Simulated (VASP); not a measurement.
# I (I4/mmm) in VASP: notebook

Aim: see how the results for I move with the level of theory and the settings. Levels: PBE, LDA. Tasks: single point.

Everything below comes from runs of VASP 6.6.1. Logs are shortened: lines on timing, memory, paths and dates and some standing lists are left out, and cuts for length are marked.

### Step 1. The cell of the first run

It takes space group I4/mmm (No. 139, tetragonal). The conventional cell has a = 3.191 Å, b = 3.191 Å, c = 8.414 Å, α = 90.00°, β = 90.00°, γ = 90.00°. I (site symmetry 4/mmm) has 4 I at 3.19 Å within 4.2 Å.

### Step 2. Single point, PBE (42.84 Å³/atom)

INCAR reads:

```
PREC = Accurate ; ENCUT = 520
EDIFF = 1E-6 ; ISMEAR = -1
SIGMA = 0.08 ; LREAL = F
LASPH = T ; NELM = 100
ALGO = Normal ; ISIF = 2
LWAVE = F ; LCHARG = F
GGA = PE ; NBANDS = 10
```

KPOINTS reads:

```
Automatic mesh
0
Gamma
  18 18 18
```

POSCAR reads:

```
I
1.0
   -1.5955958068      1.5955958068      4.2071683937
    1.5955958068     -1.5955958068      4.2071683937
    1.5955958068      1.5955958068     -4.2071683937
I
1
Direct
    0.0000000000      0.0000000000      0.0000000000
```

Potentials or basis: VASP PAW PBE potentials, release 64 (I).

On the command line:

```console
$ cat potpaw_PBE.64/I/POTCAR > POTCAR
$ mpirun -np 1 vasp_std > vasp.out
```

OUTCAR:

```text
PREC = Accurate
   ENCUT = 520
   EDIFF = 1E-6
   ISMEAR = -1
   LREAL = F
   LASPH = T
   NELM = 100
   ISIF = 2
   GGA = PE

 ion  position               nearest neighbor table
   1  0.000  0.000  0.000-

  LATTYP: Found a body centered tetragonal cell.
 ALAT       =     3.1911916136
 C/A-ratio  =     2.6367381863

  Lattice vectors:

 A1 = (  -1.5955958068,   1.5955958068,   4.2071683937)
 A2 = (   1.5955958068,  -1.5955958068,   4.2071683937)
 A3 = (   1.5955958068,   1.5955958068,  -4.2071683937)

Analysis of symmetry for initial positions (statically):
=====================================================================
 Subroutine PRICEL returns:
 Original cell was already a primitive cell.

 Routine SETGRP: Setting up the symmetry group for a
 body centered tetragonal supercell.

 Subroutine GETGRP returns: Found 16 space group operations
 (whereof 16 operations were pure point group operations)
 out of a pool of 16 trial point group operations.

The static configuration has the point symmetry D_4h.

Analysis of symmetry for dynamics (positions and initial velocities):
=====================================================================
 Subroutine PRICEL returns:
 Original cell was already a primitive cell.

 Routine SETGRP: Setting up the symmetry group for a
 body centered tetragonal supercell.

 Subroutine GETGRP returns: Found 16 space group operations
 (whereof 16 operations were pure point group operations)
 out of a pool of 16 trial point group operations.

The dynamic configuration has the point symmetry D_4h.

 Subroutine INISYM returns: Found 16 space group operations
 (whereof 16 operations are pure point group operations),
 and found     1 'primitive' translations

----------------------------------------------------------------------------------------

                                     Primitive cell

  volume of cell :      42.8446

  direct lattice vectors                    reciprocal lattice vectors
    -1.595595807  1.595595807  4.207168394     0.000000000  0.313362568  0.118844779
     1.595595807 -1.595595807  4.207168394     0.313362568  0.000000000  0.118844779
     1.595595807  1.595595807 -4.207168394     0.313362568  0.313362568  0.000000000

  length of vectors
     4.774109116  4.774109116  4.774109116     0.335142031  0.335142031  0.443161594

  position of ions in fractional coordinates (direct lattice)
     0.000000000  0.000000000  0.000000000

  ion indices of the primitive-cell ions
   primitive index   ion index
                 1           1

----------------------------------------------------------------------------------------

 KPOINTS: Automatic mesh

Automatic generation of k-mesh.
 Grid dimensions read from file:
 generate k-points for:   18   18   18

 Generating k-lattice:

  Cartesian coordinates                     Fractional coordinates (reciprocal lattice)
     0.000000000  0.017409032  0.006602488     0.055555556 -0.000000000  0.000000000
     0.017409032  0.000000000  0.006602488    -0.000000000  0.055555556  0.000000000
     0.017409032  0.017409032  0.000000000     0.000000000  0.000000000  0.055555556

  Length of vectors
     0.018619002  0.018619002  0.024620089

  Shift w.r.t. Gamma in fractional coordinates (k-lattice)
     0.000000000  0.000000000  0.000000000

 Subroutine IBZKPT returns following result:
 ===========================================

 Found    480 irreducible k-points:

 Following reciprocal coordinates:
            Coordinates               Weight
  0.000000  0.000000  0.000000      1.000000
  0.055556 -0.000000  0.000000      8.000000
  0.111111 -0.000000  0.000000      8.000000
  0.166667  0.000000 -0.000000      8.000000
  0.222222  0.000000 -0.000000      8.000000
  0.277778  0.000000  0.000000      8.000000
[... 16 lines left out ...]
 -0.277778  0.055556  0.000000     16.000000
 -0.222222  0.055556  0.000000     16.000000
 [... further k-points ...]
   k-points           NKPTS =    480   k-points in BZ     NKDIM =    480   number of bands    NBANDS=     10
   number of dos      NEDOS =    301   number of ions     NIONS =      1
   total plane-waves  NPLWV =  46656
   dimension x,y,z NGX =    36 NGY =   36 NGZ =   36
   dimension x,y,z NGXF=    72 NGYF=   72 NGZF=   72
   ions per type =               1
   NGX,Y,Z   is equivalent  to a cutoff of  12.54, 12.54, 12.54 a.u.
   NGXF,Y,Z  is equivalent  to a cutoff of  25.07, 25.07, 25.07 a.u.
 SYSTEM =  unknown system
   PREC   = accura    normal or accurate (medium, high low for compatibility)
   ISTART =      0    job   : 0-new  1-cont  2-samecut
   ICHARG =      2    charge: 1-file 2-atom 10-const
   ISPIN  =      1    spin polarized calculation?
   LNONCOLLINEAR =      F non collinear calculations
   LSORBIT =      F    spin-orbit coupling
   LASPH  =      T    aspherical Exc in radial PAW
   ENCUT  =  520.0 eV  38.22 Ry    6.18 a.u.   8.88  8.88  8.88*2*pi/ulx,y,z
   NELM   =    100;   NELMIN=  2; NELMDL= -5     # of ELM steps
   EDIFF  = 0.1E-05   stopping-criterion for ELM
   LREAL  =      F    real-space projection
   EDIFFG = 0.1E-04   stopping-criterion for IOM
   NSW    =      0    number of steps for IOM
   IBRION =     -1    ionic relax: 0-MD 1-quasi-New 2-CG
   NFREE  =      0    steps in history (QN), initial steepest desc. (CG)
   ISIF   =      2    stress and relaxation
   ISYM   =      2    0-nonsym 1-usesym 2-fastsym
   POTIM  = 0.5000    time-step for ionic-motion
   TEBEG  =    0.0;   TEEND  =   0.0 temperature during run
   PSTRESS=    0.0 pullay stress
   NELECT =       7.0000    total number of electrons
   NUPDOWN=      -1.0000    fix difference up-down
   EMIN   =  10.00;   EMAX   =-10.00  energy-range for DOS
   EFERMI =   0.00;   METHOD = LEGACY
   ISMEAR =    -1;   SIGMA  =   0.08  broadening in eV -4-tet -1-fermi 0-gaus
   EFERMI_NEDOS =   21; number of points for ismear=-14 and -15
   IALGO  =     38    algorithm
   IMIX   =      4    mixing-type and parameters
     AMIX     =   0.40;   BMIX     =  1.00
     AMIX_MAG =   1.60;   BMIX_MAG =  1.00
  volume/ion in A,a.u.               =      42.84       289.13
  Fermi-wavevector in a.u.,A,eV,Ry     =   0.894971  1.691250 10.897900  0.800973
  Thomas-Fermi vector in A             =   2.017244
   LORBIT       =      0    0 simple, 1 ext, 2 COOP (PROOUT), +10 PAW based schemes
   GGA     = PE    functional components
   LHFCALC =     F    Hartree Fock is set to
   AEXX    =    0.0000 exact exchange contribution
   IVDW    =     0    specifies the selected vdW correction
   LEPSILON=     F    determine dielectric tensor
   LRPA    =     F    only Hartree local field effects (RPA)
 non-spin polarized calculation
  energy-cutoff  :      520.00
  volume of cell :       42.84
 maximum number of plane-waves:      1172
   NGX = 17   NGY = 17   NGZ = 17

 number of electron       7.0000000 magnetization

 Free energy of the ion-electron system (eV)
  ---------------------------------------------------
  ext. energy  EPLUGINS =         0.00000000
  ---------------------------------------------------
  free energy    TOTEN  =        -1.41436072 eV

  energy without entropy =       -1.40212624  energy(sigma->0) =       -1.40824348

 E-fermi :   3.0355     XC(G=0):  -7.9374

 val. band max:        3.0252887847   @ k =  -0.2778  -0.3333   0.1667
 cond. band min:       3.0461186851   @ k =  -0.2222  -0.2778   0.1111
 fundamental gap:      0.0208299004
 Fermi energy:         3.0355395383

 k-point     1 :       0.0000    0.0000    0.0000
  band No.  band energies     occupation
      1     -10.8925      2.00000
      2       0.6509      2.00000
      3       4.0039      0.00001
      4       4.0039      0.00001
      5       7.1977      0.00000
      6      10.3745      0.00000
      7      11.1771      0.00000
      8      15.6826      0.00000
      9      15.7022      0.00000
     10      15.7022      0.00000

 k-point     2 :       0.0556   -0.0000    0.0000
  band No.  band energies     occupation
      1     -10.8590      2.00000
      2       0.6625      2.00000
      3       3.6679      0.00074
      4       4.0293      0.00001
      5       7.2839      0.00000
      6      10.5587      0.00000
      7      11.4226      0.00000
      8      14.4475      0.00000
      9      15.7485      0.00000
     10      16.1683      0.00000

 k-point     3 :       0.1111   -0.0000    0.0000
  band No.  band energies     occupation
      1     -10.7601      2.00000
      2       0.6973      2.00000
      3       2.8518      1.81720
      4       4.1039      0.00000
      5       7.5177      0.00000
      6      10.8016      0.00000
      7      12.2861      0.00000
      8      13.2079      0.00000
      9      15.8860      0.00000
     10      16.3587      0.00000

 k-point     4 :       0.1667    0.0000   -0.0000
  band No.  band energies     occupation
      1     -10.6006      2.00000
      2       0.7522      2.00000
      3       1.8450      2.00000
      4       4.2218      0.00000
      5       7.8657      0.00000
      6      11.0034      0.00000
      7      12.0657      0.00000
      8      13.6297      0.00000
      9      16.1103      0.00000
     10      16.6243      0.00000
[... 222 lines left out ...]
 k-point    22 :      -0.3333    0.0556    0.0000
  band No.  band energies     occupation
      1      -9.8575      2.00000
      2      -0.9943      2.00000
      3       1.1658      2.00000
      4       4.4098      0.00000
      5       8.5342      0.00000
      6      10.4262      0.00000
      7      12.1935      0.00000
      8      14.8062      0.00000
      9      16.0723      0.00000
     10      17.4461      0.00000

 k-point    23 :      -0.2778    0.0556    0.0000
  band No.  band energies     occupation
      1     -10.1170      2.00000
      2      -0.1488      2.00000
      3       1.0657      2.00000
      4       4.2328      0.00000
      5       8.5344      0.00000
      6      10.4224      0.00000
      7      11.9010      0.00000
      8      15.3470      0.00000
      9      15.6827      0.00000
     10      16.9918      0.00000

 k-point    24 :      -0.2222    0.0556    0.0000
  band No.  band energies     occupation
      1     -10.3632      2.00000
      2       0.7855      2.00000
      3       0.9986      2.00000
      4       4.0554      0.00001
      5       8.1794      0.00000
      6      11.0674      0.00000
      7      11.6398      0.00000
      8      15.0364      0.00000
      9      15.2102      0.00000
     10      16.7594      0.00000

 [... further k-points ...]

------------------------ aborting loop because EDIFF is reached ----------------------------------------

  FORCE on cell =-STRESS in cart. coord.  units (eV):
  Direction    XX          YY          ZZ          XY          YZ          ZX
  --------------------------------------------------------------------------------------
  -------------------------------------------------------------------------------------
  Total        0.4213693      0.4213693      0.0617096      0.0000000     -0.0000000      0.0000000
  in kB       15.7571571     15.7571571      2.3076379      0.0000000     -0.0000000      0.0000000
  external PRESSURE =      11.2739840 kB  Pullay stress =       0.0000000 kB

 VOLUME and BASIS-vectors are now :
 -----------------------------------------------------------------------------
  energy-cutoff  :      520.00
  volume of cell :       42.84
      direct lattice vectors                 reciprocal lattice vectors
    -1.595595807  1.595595807  4.207168394     0.000000000  0.313362568  0.118844779
     1.595595807 -1.595595807  4.207168394     0.313362568  0.000000000  0.118844779
     1.595595807  1.595595807 -4.207168394     0.313362568  0.313362568  0.000000000

 POSITION                                       TOTAL-FORCE (eV/Angst)
 -----------------------------------------------------------------------------------
      0.00000      0.00000      0.00000         0.000000      0.000000      0.000000
 -----------------------------------------------------------------------------------
    total drift:                                0.000000      0.000000     -0.000000

  FREE ENERGIE OF THE ION-ELECTRON SYSTEM (eV)
  ---------------------------------------------------
  free  energy   TOTEN  =        -1.4143607217 eV

  energy  without entropy=       -1.4021262364  energy(sigma->0) =       -1.40824348
```

Wall time 2.1 min (1 thread of AMD EPYC 9R45 (Zen 5), shared host); peak memory 0.31 GiB.

Results:

- Free energy: -1.4144 eV
- Pressure: 1.1 GPa
- Band gap on the k mesh: zero (an odd number of electrons rules out a gap without spin polarisation)

Levels at points of the mesh, in eV from the Fermi level:
```csv
k point,band 1,band 2,band 3,band 4,band 5,band 6,band 7,band 8,band 9
"(0.00, 0.00, 0.00)",-13.93,-2.38,0.97,0.97,4.16,7.34,8.14,12.65,12.67
"(0.50, 0.00, 0.00)",-12.45,-5.32,-1.77,1.96,4.78,9.49,9.95,11.04,11.80
"(0.50, 0.50, 0.00)",-11.01,-4.12,-3.95,-0.54,3.87,6.44,9.24,10.30,11.27
"(0.50, 0.50, 0.50)",-13.79,-3.88,0.85,0.85,7.03,7.57,9.50,12.61,14.81
```

Caveat: spin-orbit coupling is left out, which moves the levels of the heavy elements; an odd number of electrons without spin polarisation forces a metal; a magnetic or distorted state may lie lower.

### Step 3. Single point, LDA

This run uses another cell than the first one, of 44.63 Å³/atom.

INCAR reads:

```
ALGO     = Normal         # electronic algorithm
EDIFF    = 1E-6           # SCF threshold, eV
ENCUT    = 520            # plane-wave cutoff, eV
GGA      = CA             # functional
ISIF     = 2              # what is computed and relaxed
ISMEAR   = -1             # smearing method
LASPH    = True           # aspherical terms in the spheres
LCHARG   = False          # write CHGCAR
LREAL    = False          # projectors in reciprocal space
LWAVE    = False          # write WAVECAR
NBANDS   = 10             # bands
NELM     = 60             # most SCF steps
PREC     = Accurate       # precision mode
SIGMA    = 0.08           # smearing width, eV
```

KPOINTS reads:

```
k-points
0
Gamma
  18 18 18
```

POSCAR reads:

```
I
1.0
   -1.6174560000      1.6174560000      4.2648080000
    1.6174560000     -1.6174560000      4.2648080000
    1.6174560000      1.6174560000     -4.2648080000
I
1
Direct
    0.0000000000      0.0000000000      0.0000000000
```

Potentials or basis: VASP PAW LDA potentials, release 64 (I).

On the command line:

```console
$ cat potpaw_LDA.64/I/POTCAR > POTCAR
$ mpirun -np 1 vasp_std > vasp.out
```

It took 1.9 min on 1 thread of AMD EPYC 9R45 (Zen 5), shared host; peak memory 0.29 GiB.

Results (log left out):

```yaml
Free_energy: -1.9037 eV
Pressure: -2.2 GPa
Band_gap_on_the_k_mesh: zero (an odd number of electrons rules out a gap without spin polarisation)
```

Stress tensor (GPa, compression positive):
```
-2.79  0.00  0.00
 0.00 -2.79  0.00
 0.00  0.00 -1.12
```

Levels at points of the mesh, in eV from the Fermi level:
| k point | band 1 | band 2 | band 3 | band 4 | band 5 | band 6 | band 7 | band 8 | band 9 |
| --- | --- | --- | --- | --- | --- | --- | --- | --- | --- |
| (0.00, 0.00, 0.00) | -13.67 | -2.17 | 0.91 | 0.91 | 4.01 | 7.47 | 7.99 | 12.38 | 12.57 |
| (0.50, 0.00, 0.00) | -12.32 | -5.02 | -1.60 | 1.82 | 4.78 | 9.47 | 9.62 | 10.89 | 11.77 |
| (0.50, 0.50, 0.00) | -11.02 | -3.87 | -3.71 | -0.43 | 3.98 | 6.46 | 9.30 | 10.09 | 11.10 |
| (0.50, 0.50, 0.50) | -13.55 | -3.63 | 0.80 | 0.80 | 7.15 | 7.40 | 9.06 | 12.41 | 14.75 |

Caveat: spin-orbit coupling is left out, which moves the levels of the heavy elements; an odd number of electrons without spin polarisation forces a metal; a magnetic or distorted state may lie lower.

The gap in the log of VASP goes by the Fermi energy; the results here count the filled bands.